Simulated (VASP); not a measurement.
# Al23N24 (a cell with a defect) in VASP: a series of runs, part 3 of 3

VASP 6.6.1. Earlier steps stand in the parts before.

## (6) Relaxation of the atoms, PBE (atoms taken out)

File INCAR:

```
SYSTEM = Al23N24
  PREC = Accurate
  ENCUT = 520
  EDIFF = 1E-7
  ISMEAR = 0
  SIGMA = 0.01
  LREAL = Auto
  LASPH = .TRUE.
  NELM = 80
  ALGO = Normal
  ISIF = 2
  LWAVE = .FALSE.
  LCHARG = .FALSE.
  GGA = PE
  IBRION = 2
  NSW = 65
  EDIFFG = -0.025
  NELECT = 190.0
  LUSENCCL = .FALSE.
```

File KPOINTS:

```
Automatic mesh
0
Gamma
  2 2 2
  0.5 0.5 0.5
```

File POSCAR:

```
Al23N24
1.0
    3.1302084199     -5.4216800216      5.0180433219
    3.1302084199      5.4216800216      5.0180433219
   -6.2604168399      0.0000000000      5.0180433219
Al N
23 24
Direct
    0.9969232707      0.6635899374      0.8302566041
    0.3346673149      0.5008637491      0.6656415152
    0.8341970825      0.4989748485      0.1680006482
    0.1673273604      0.3317459246      0.9983129970
    0.4990388466      0.6669185535      0.3338779035
    0.8323081819      1.0013339815      0.6675304158
    0.1649796637      0.8339940270      0.4984125913
    0.5005445701      0.1657055133      0.8335852201
    0.6650792580      0.8316463303      1.0006606937
    1.0002518868      0.1672112368      0.3323721799
    0.3336944122      1.0003610789      0.1670277455
    0.6644727746      0.4978686663      0.8344034549
    0.9991747171      0.8335741410      0.1651506823
    0.3318173489      0.6658413837      1.0002408077
    0.8312019996      0.6677367883      0.4978061079
    0.1666329166      0.4996307008      0.3331083134
    0.4997749801      0.8332995833      0.6662973674
    0.8329640341      0.1664416467      0.9999662499
    0.1669074744      0.9984840156      0.8325080504
    0.5011273523      0.3336793505      0.1690176346
    0.6670126838      1.0023509679      0.3344606856
    1.0010701216      0.3311394412      0.6645353330
    0.3356843012      0.1677940190      0.5003460171
    0.8094624391      0.4761291058      0.6427957724
    0.1253275315      0.7919941981      0.9586608648
    0.4598559613      0.6280261643      0.7945045788
    0.9613594976      0.6278379121      0.2931892946
    0.2922905919      0.4591609141      0.1263803432
    0.6247519435      0.7943656885      0.4599803584
    0.9611712454      0.1265226280      0.7946928310
    0.2930470099      0.9589572585      0.6258275808
    0.6266470251      0.2914186101      0.9610323551
    0.7924942474      0.9597136766      0.1256239252
    0.1276990218      0.2933136917      0.4580852768
    0.4604911658      0.1271578325      0.2938244991
    0.4395907820      0.2901872200      0.6415489410
    0.7930667046      0.6270442711      0.9613103467
    0.1279770134      0.4597333712      0.7937109378
    0.6235205534      0.4748822744      0.2729241153
    0.9611732817      0.2933502218      0.1256393560
    0.2923060227      0.6278399484      0.4600168885
    0.6266835551      0.9589726893      0.7945066150
    0.9603776044      0.7946436800      0.6264000379
    0.2930753657      0.1244206374      0.9617312314
    0.4577539708      0.7950645647      0.1264086990
    0.8082156077      0.1062574486      0.4568538867
    0.1283978980      0.9597420323      0.2910873041
```

Potentials or basis: VASP PAW PBE potentials, release 64 (Al, N).

Run with:

```
> cat potpaw_PBE.64/Al/POTCAR potpaw_PBE.64/N/POTCAR > POTCAR
> mpirun -np 1 vasp_std > vasp.out
```

OUTCAR:

```text
SYSTEM = Al23N24
   PREC = Accurate
   ENCUT = 520
   EDIFF = 1E-7
   ISMEAR = 0
   LREAL = Auto
   LASPH = .TRUE.
   NELM = 80
   ISIF = 2
   GGA = PE
   IBRION = 2
   NSW = 65
   EDIFFG = -0.025
   NELECT = 190.0

 ion  position               nearest neighbor table
   1  0.997  0.664  0.830-  37 1.90  43 1.90  38 1.90  25 1.93  12 3.08  22 3.08  15 3.08  14 3.12
                            13 3.12  19 3.12   9 3.14   7 3.14   4 3.14   6 3.14   3 3.14   2 3.14
   2  0.335  0.501  0.666-  36 1.84  41 1.90  38 1.91  26 1.91  12 3.07  17 3.08  23 3.08  14 3.09
                            16 3.09  22 3.11   5 3.11   4 3.14   1 3.14   7 3.14   8 3.14
   3  0.834  0.499  0.168-  39 1.84  40 1.90  37 1.91  27 1.91  15 3.07  16 3.08  20 3.08  13 3.09
                            18 3.09  12 3.11  10 3.11   9 3.14   1 3.14   4 3.14   5 3.14
   4  0.167  0.332  0.998-  38 1.89  44 1.90  40 1.90  28 1.91  19 3.09  14 3.09  18 3.09  22 3.09
                            16 3.11  20 3.11   8 3.12  11 3.12  10 3.13   2 3.14   1 3.14   3 3.14
[... 743 lines left out ...]
      3      -8.5762      2.00000
      4      -8.4829      2.00000
      5      -8.1275      2.00000
      6      -8.0883      2.00000
[... 99 lines left out ...]
    106      12.1438      0.00000
    107      12.1756      0.00000

 k-point     2 :      -0.2500    0.2500    0.2500
  band No.  band energies     occupation
      1      -9.2527      2.00000
      2      -8.7104      2.00000
      3      -8.6364      2.00000
      4      -8.5197      2.00000
      5      -8.1869      2.00000
      6      -8.0438      2.00000
[... 99 lines left out ...]
    106      11.7479      0.00000
    107      11.8110      0.00000
 [bands above 107 left out]

------------------------ aborting loop because EDIFF is reached ----------------------------------------

  FORCE on cell =-STRESS in cart. coord.  units (eV):
  Direction    XX          YY          ZZ          XY          YZ          ZX
  --------------------------------------------------------------------------------------
  -------------------------------------------------------------------------------------
  Total       14.1964214     14.1964214     11.6966777      0.0000000      0.0000000     -0.0000000
  in kB       44.5140050     44.5140050     36.6758605      0.0000001      0.0000000     -0.0000000
  external PRESSURE =      41.9012902 kB  Pullay stress =       0.0000000 kB
[... 62 lines left out ...]
  FREE ENERGIE OF THE ION-ELECTRON SYSTEM (eV)
  ---------------------------------------------------
  free  energy   TOTEN  =      -337.8636324291 eV

  energy  without entropy=     -337.8608111860  energy(sigma->0) =     -337.86222181

 reached required accuracy - stopping structural energy minimisation
```

OSZICAR:

```text
N       E                     dE             d eps       ncg     rms          rms(c)
DAV:   1     0.887296965763E+03    0.88730E+03   -0.89510E+04   476   0.145E+03
DAV:   2    -0.295729292976E+03   -0.11830E+04   -0.11494E+04   594   0.287E+02
DAV:   3    -0.390627721553E+03   -0.94898E+02   -0.94104E+02   552   0.868E+01
[... 63 lines left out ...]
DAV:   3    -0.337863672536E+03    0.72087E-04   -0.10367E-03   576   0.457E-02    0.445E-02
DAV:   4    -0.337863639815E+03    0.32720E-04   -0.10993E-04   552   0.257E-02    0.215E-02
DAV:   5    -0.337863631883E+03    0.79323E-05   -0.47135E-05   552   0.199E-02    0.863E-03
DAV:   6    -0.337863632348E+03   -0.46490E-06   -0.10834E-05   600   0.894E-03    0.427E-03
DAV:   7    -0.337863632429E+03   -0.81353E-07   -0.89607E-07   528   0.299E-03
   6 F= -.33786363E+03 E0= -.33786222E+03  d E =-.483110E-03
```

It took 3.9 min on 1 × NVIDIA H100 80GB with 1 thread of AMD EPYC 7R13 (Zen 3), shared host; peak memory 1.4 GiB.

Results:

- Free energy: -337.8636 eV
- Energy gained by relaxing: 0.1 meV/atom
- Ionic steps: 6
- Largest force after relaxing: 0.018 eV/Å

Forces on the atoms (eV/Å):
```
Al   0.000  0.000 -0.014
Al  -0.005  0.006 -0.001
Al   0.008  0.002 -0.001
Al  -0.005  0.000  0.003
Al   0.006  0.003 -0.003
Al  -0.003 -0.008 -0.001
Al   0.003 -0.004  0.003
Al  -0.005  0.004 -0.003
Al   0.002  0.004  0.003
Al  -0.001 -0.007 -0.003
Al   0.000  0.000  0.006
Al  -0.001  0.005  0.006
Al   0.005 -0.003 -0.005
Al   0.000  0.006 -0.005
Al   0.005 -0.002  0.006
Al   0.003 -0.001  0.003
Al  -0.001  0.003  0.003
Al  -0.002 -0.003  0.003
Al  -0.006 -0.003 -0.005
Al   0.004  0.005  0.001
Al   0.002 -0.006  0.001
Al  -0.004 -0.003  0.006
Al  -0.006  0.001  0.001
N    0.000  0.000  0.018
N    0.000  0.000 -0.016
N    0.002  0.009 -0.001
N    0.007 -0.006 -0.001
N   -0.004  0.002 -0.007
N   -0.001  0.009  0.000
N   -0.009 -0.003 -0.001
N    0.000 -0.004 -0.007
N   -0.007 -0.005  0.000
N    0.003  0.003 -0.007
N    0.008 -0.004  0.000
N    0.000  0.000  0.003
N   -0.003  0.000  0.005
N   -0.003  0.003  0.006
N   -0.001 -0.004  0.006
N    0.002  0.003  0.005
N    0.011 -0.002 -0.007
N   -0.004  0.011 -0.007
N   -0.007 -0.009 -0.007
N    0.004  0.001  0.006
N   -0.004  0.006  0.001
N    0.007  0.001  0.001
N    0.002 -0.003  0.005
N   -0.003 -0.006  0.001
```

Step by step:
| step | energy change (eV) | largest force (eV/Å) | pressure (GPa) |
| --- | --- | --- | --- |
| 1 | 0.0000 | 0.1362 | 4.10 |
| 2 | -0.0024 | 0.0839 | 4.17 |
| 3 | -0.0031 | 0.0800 | 4.15 |
| 4 | -0.0038 | 0.0508 | 4.16 |
| 5 | -0.0039 | 0.0366 | 4.17 |
| 6 | -0.0044 | 0.0176 | 4.19 |

Final structure:
```yaml
crystal:
  lattice:
    - [3.13021, -5.42168, 5.01804]
    - [3.13021, 5.42168, 5.01804]
    - [-6.26042, 0.00000, 5.01804]
  atoms:
    - { symbol: Al, position: [0.99660, 0.66327, 0.82993] }
    - { symbol: Al, position: [0.33475, 0.50048, 0.66539] }
    - { symbol: Al, position: [0.83382, 0.49873, 0.16809] }
    - { symbol: Al, position: [0.16738, 0.33159, 0.99842] }
    - { symbol: Al, position: [0.49927, 0.66680, 0.33363] }
    - { symbol: Al, position: [0.83206, 0.00142, 0.66715] }
    - { symbol: Al, position: [0.16509, 0.83405, 0.49825] }
    - { symbol: Al, position: [0.50029, 0.16593, 0.83347] }
    - { symbol: Al, position: [0.66492, 0.83175, 0.00071] }
    - { symbol: Al, position: [0.00013, 0.16696, 0.33260] }
    - { symbol: Al, position: [0.33379, 0.00045, 0.16712] }
    - { symbol: Al, position: [0.66441, 0.49773, 0.83423] }
    - { symbol: Al, position: [0.99922, 0.83354, 0.16518] }
    - { symbol: Al, position: [0.33184, 0.66589, 0.00021] }
    - { symbol: Al, position: [0.83106, 0.66757, 0.49774] }
    - { symbol: Al, position: [0.16652, 0.49964, 0.33301] }
    - { symbol: Al, position: [0.49968, 0.83319, 0.66631] }
    - { symbol: Al, position: [0.83297, 0.16634, 0.99985] }
    - { symbol: Al, position: [0.16687, 0.99851, 0.83256] }
    - { symbol: Al, position: [0.50140, 0.33391, 0.16932] }
    - { symbol: Al, position: [0.66724, 0.00266, 0.33474] }
    - { symbol: Al, position: [0.00090, 0.33108, 0.66440] }
    - { symbol: Al, position: [0.33599, 0.16807, 0.50057] }
    - { symbol: N, position: [0.81052, 0.47719, 0.64386] }
    - { symbol: N, position: [0.12523, 0.79190, 0.95856] }
    - { symbol: N, position: [0.45976, 0.62785, 0.79446] }
    - { symbol: N, position: [0.96118, 0.62779, 0.29309] }
    - { symbol: N, position: [0.29236, 0.45923, 0.12635] }
    - { symbol: N, position: [0.62477, 0.79445, 0.46003] }
    - { symbol: N, position: [0.96112, 0.12643, 0.79451] }
    - { symbol: N, position: [0.29302, 0.95902, 0.62590] }
    - { symbol: N, position: [0.62669, 0.29144, 0.96112] }
    - { symbol: N, position: [0.79256, 0.95969, 0.12569] }
    - { symbol: N, position: [0.12779, 0.29336, 0.45811] }
    - { symbol: N, position: [0.46058, 0.12725, 0.29392] }
    - { symbol: N, position: [0.43899, 0.29014, 0.64219] }
    - { symbol: N, position: [0.79274, 0.62727, 0.96102] }
    - { symbol: N, position: [0.12768, 0.45940, 0.79393] }
    - { symbol: N, position: [0.62347, 0.47552, 0.27233] }
    - { symbol: N, position: [0.96117, 0.29327, 0.12584] }
    - { symbol: N, position: [0.29250, 0.62783, 0.45994] }
    - { symbol: N, position: [0.62661, 0.95917, 0.79450] }
    - { symbol: N, position: [0.96060, 0.79435, 0.62607] }
    - { symbol: N, position: [0.29293, 0.12425, 0.96200] }
    - { symbol: N, position: [0.45758, 0.79533, 0.12626] }
    - { symbol: N, position: [0.80886, 0.10566, 0.45681] }
    - { symbol: N, position: [0.12867, 0.95959, 0.29092] }
```

Caveat: the k points lie up to 0.39 Å⁻¹ apart; the cell carries a net charge on a neutralising background, which shifts energy and pressure; the cell differs from its parent crystal (atoms taken out); the cell is charged against a uniform background, so pressure and absolute levels hang on convention.
